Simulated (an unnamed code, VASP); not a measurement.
# Au: VASP beside the unnamed code

```
CELL_PARAMETERS angstrom
2.24167 -3.79922 0.00000
2.24167 3.79922 0.00000
0.00000 0.00000 4.48931
ATOMIC_POSITIONS crystal
Au 0.15250 0.84750 0.07850
Au 0.65250 0.34750 0.42150
Au 0.84750 0.15250 0.92150
Au 0.34750 0.65250 0.57850
```

Alike in both runs: task relaxation of cell and atoms; functional PBEsol; k mesh 4 × 4 × 4; occupations gaussian, width 0.1 eV; no spin polarisation.

|  | VASP | unnamed code |
| --- | --- | --- |
| version | VASP 6.6.1 | unnamed code |
| potentials or method | VASP PAW PBE potentials, release 64 (Au) | scalar-relativistic, plane waves, PAW |
| plane-wave cutoff (eV) | 600 | 420 |
| valence electrons in the cell | 44 | 76 |

The unnamed code gave:

| Item | Value |
| --- | --- |
| gap on the k mesh at the Fermi level, each at its own relaxed structure (eV) | none |
| relaxed volume (Å³/atom) | 17.03 |
| relaxed length of the cell vector where the two differ most in proportion (Å) | 6.035 |

Question: Which values does VASP return?

Answer: gap on the k mesh at the Fermi level, each at its own relaxed structure (eV): none; relaxed volume (Å³/atom): 17.02; relaxed length of the cell vector where the two differ most in proportion (Å): 6.030.

VASP's potentials were made for PBE, not for PBEsol. A gap of «none» marks a metal or a gap that the smearing closes. VASP's potentials hold 44 valence electrons a cell and the unnamed code's 76, so a difference there can come from the potentials and not from the codes.

The k mesh is coarse, so the values compare programs but aren't converged. Spin-orbit coupling is off throughout.
